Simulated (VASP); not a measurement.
## Rh12N: single point with PBE

System: Rh12N, a slab with vacuum.

```
CELL_PARAMETERS angstrom
5.41659 0.00000 0.00000
-2.70829 4.69090 0.00000
0.00000 0.00000 19.79661
ATOMIC_POSITIONS crystal
Rh 0.33333 0.16667 0.20205
Rh 0.33333 0.66667 0.20205
Rh 0.83333 0.16667 0.20205
Rh 0.83333 0.66667 0.20205
Rh 0.16667 0.33333 0.31060
Rh 0.16667 0.83333 0.31060
Rh 0.66667 0.33333 0.31060
Rh 0.66667 0.83333 0.31060
Rh 0.00000 0.00000 0.41909
Rh 0.00000 0.50000 0.41909
Rh 0.50000 0.00000 0.41909
Rh 0.50000 0.50000 0.41909
N 0.33333 0.16667 0.47648
```

- Program: VASP 6.6.1
- Task: single point
- Functional: PBE
- Potentials or basis: VASP PAW PBE potentials, release 64 (Rh_pv, N)
- Cutoff: 520 eV
- k mesh: 6 × 6 × 1
- Occupations: gaussian, width 0.1 eV
- Spin: no spin polarisation
- Dipole correction: yes
- Further INCAR settings: ALGO = Normal; EDIFF = 1e-06; NBANDS = 104

* Largest force: 0.933 eV/Å
* Band gap on the k mesh: zero (an odd number of electrons rules out a gap without spin polarisation)

Forces in eV/Å, atoms in the order of the input:
```
Rh   0.000  0.000 -0.077
Rh  -0.139 -0.080 -0.039
Rh   0.000  0.161 -0.039
Rh   0.139 -0.080 -0.039
Rh  -0.205  0.119 -0.635
Rh   0.000 -0.237 -0.635
Rh   0.205  0.119 -0.635
Rh   0.000  0.000 -0.651
Rh  -0.177 -0.102  0.910
Rh   0.000  0.000 -0.033
Rh   0.177 -0.102  0.910
Rh   0.000  0.204  0.910
N    0.000  0.000  0.054
```

Levels at points of the mesh, in eV from the Fermi level:
| k point | band 90 | band 91 | band 92 | band 93 | band 94 | band 95 | band 96 | band 97 | band 98 | band 99 |
| --- | --- | --- | --- | --- | --- | --- | --- | --- | --- | --- |
| (0.00, 0.00, 0.00) | 0.34 | 0.34 | 0.44 | 0.56 | 0.56 | 0.68 | 0.69 | 0.69 | 0.71 | 0.97 |
| (0.50, 0.00, 0.00) | -0.69 | -0.56 | -0.45 | -0.40 | -0.35 | -0.02 | 0.22 | 0.31 | 0.31 | 0.40 |

It took 11 min on 1 thread of AMD EPYC 7R13 Processor (Zen 3), with other jobs on the host, peak memory 0.64 GiB.
